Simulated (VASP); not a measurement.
AlRu: single point with PBEsol

Crystal: AlRu.

```xyz
2
Lattice="3.0664 0.0000 0.0000 0.0000 3.0664 0.0000 0.0000 0.0000 2.9168" Properties=species:S:1:pos:R:3 pbc="T T T"
Al    0.0000    0.0000    0.0000
Ru    1.5332    1.5332    1.4584
```

This cell differs from its parent crystal: strain +0.025 along x and y, -0.025 along z.

| Quantity | Value |
| --- | --- |
| Program | VASP 6.6.1 |
| Task | single point |
| Functional | PBEsol |
| Potentials or basis | VASP PAW PBE potentials, release 64 (Al, Ru_pv) |
| Cutoff | 520 eV |
| k mesh | 16 × 16 × 16 |
| Occupations | gaussian, width 0.15 eV |
| Spin | no spin polarisation |

```yaml
Pressure: -7.7 GPa
Band_gap_on_the_k_mesh: zero (an odd number of electrons rules out a gap without spin polarisation)
```

Stress tensor (GPa, compression positive):
```
-10.45   0.00   0.00
  0.00 -10.45   0.00
  0.00   0.00  -2.10
```

Levels at points of the mesh, in eV from the Fermi level:
```
           k point  band 5  band 6  band 7  band 8  band 9  band 10  band 11  band 12  band 13  band 14
(0.00, 0.00, 0.00)   -3.51   -3.50   -0.05    0.27    0.27     5.42     5.42     6.97    10.61    10.90
(0.50, 0.00, 0.00)   -5.64   -2.80   -1.76   -1.18    0.48     1.89     7.41    10.40    11.73    12.03
(0.50, 0.50, 0.00)   -3.17   -1.57   -1.57   -0.84   -0.84     1.23     4.63     5.78    11.18    14.77
(0.00, 0.00, 0.50)   -5.09   -2.59   -1.79   -1.79    0.27     2.72     7.41    10.43    10.43    12.33
(0.50, 0.00, 0.50)   -2.95   -1.46   -1.38   -1.21   -1.11     1.51     5.37     6.08    10.02    13.93
(0.50, 0.50, 0.50)   -4.55   -4.47    1.36    1.70    2.44     3.92     3.92     4.22     7.86     8.53
```

Run time: 88 s on 1 thread of Intel(R) Xeon(R) 6975P-C (Granite Rapids) (shared host), peak memory 0.27 GiB.

Caveat: the cell differs from its parent crystal (strain +0.025 along x and y, -0.025 along z); the stress differs along the axes, from -10 to -2 GPa; the PAW data sets were made with another functional, which shifts forces and pressure a little.
